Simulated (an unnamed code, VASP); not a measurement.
**PtSe2 in VASP and in the unnamed code**

The input INCAR:

```
PREC = Accurate
ENCUT = 520
EDIFF = 1E-6
ISMEAR = 0
SIGMA = 0.05
LREAL = F
LASPH = T
NELM = 80
ALGO = Normal
ISIF = 2
LWAVE = F
LCHARG = F
LDIPOL = T
IDIPOL = 3
DIPOL = 0.5 0.5 0.394
GGA = PE
IVDW = 12
NBANDS = 31
```

Contents of KPOINTS:

```
Automatic mesh
0
Gamma
  9 9 1
```

File POSCAR:

```
PtSe2
1.0
    3.7070357954      0.0000000000      0.0000000000
   -1.8535178977      3.2103871715      0.0000000000
    0.0000000000      0.0000000000     22.7981616618
Se Pt
4 2
Direct
    0.6666666667      0.3333333333      0.1973843359
    0.3333333333      0.6666666667      0.3135814605
    0.3333333333      0.8333333333      0.4741207204
    0.0000000000      1.1666666667      0.5903178450
    0.0000000000      0.0000000000      0.2554828982
   -0.3333333333      0.5000000000      0.5322192827
```

Input for the unnamed code:

```yaml
crystal:
  lattice:
    - [3.7070357954, 0.0, 0.0]
    - [-1.8535178977, 3.2103871715, 0.0]
    - [0.0, 0.0, 22.7981616618]
  atoms:
    - { symbol: Se, position: [0.6666666667, 0.3333333333, 0.1973843359] }
    - { symbol: Pt, position: [0.0, 0.0, 0.2554828982] }
    - { symbol: Se, position: [0.3333333333, 0.6666666667, 0.3135814605] }
    - { symbol: Se, position: [0.3333333333, 0.8333333333, 0.4741207204] }
    - { symbol: Pt, position: [-0.3333333333, 0.5, 0.5322192827] }
    - { symbol: Se, position: [0.0, 1.1666666667, 0.590317845] }
basis:
  ecutwfc: 420
kpoints:
  mp_grid: { grid: [9, 9, 1] }
hamiltonian:
  xc: pbe
  pseudopotentials: { kind: paw, paw: { folder: soft_1 } }
  dispersion: d3bj
scf:
  occupations: { method: gaussian, width: 0.05 }
output:
  forces: true
  eigenvalues: true
efield:
  axis: 3
  dipole_correction: true
  ramp_width: 0.04
```

Alike in both runs: task single point; functional PBE; dispersion D3(BJ); k mesh 9 × 9 × 1; occupations gaussian, width 0.05 eV; no spin polarisation.

|  | VASP | unnamed code |
| --- | --- | --- |
| version | VASP 6.6.1 | unnamed code |
| potentials or method | VASP PAW PBE potentials, release 64 (Se, Pt) | scalar-relativistic, plane waves, PAW |
| plane-wave cutoff (eV) | 520 | 420 |
| valence electrons in the cell | 44 | 100 |

|  | VASP | unnamed code | unnamed code less VASP |
| --- | --- | --- | --- |
| gap on the k mesh at the Fermi level (eV) | 0.95 | 0.96 | +0.008 |
| least direct gap on the mesh (eV) | 1.13 | 1.14 | +0.009 |
| rms of the force components (eV/Å) | 0.020 | 0.020 | 0.0000 |

VASP's potentials hold 44 valence electrons a cell and the unnamed code's 100, so a difference there can come from the potentials and not from the codes.

Neither program's run includes spin-orbit coupling.

How long it took:

- unnamed code: 12 s of wall time on 2 threads of an AMD EPYC 9R45 (Zen 5), started by `dft run input.yaml --threads 2 --pin off --max-ram 6144MiB --backend cpu --events-out ev --progress --plain --runs-dir out`.

Each run was timed once on a host shared with other jobs, which can slow it. A time includes anything else that the run computed. The unnamed code was a development build. These times show the scale of the cost.
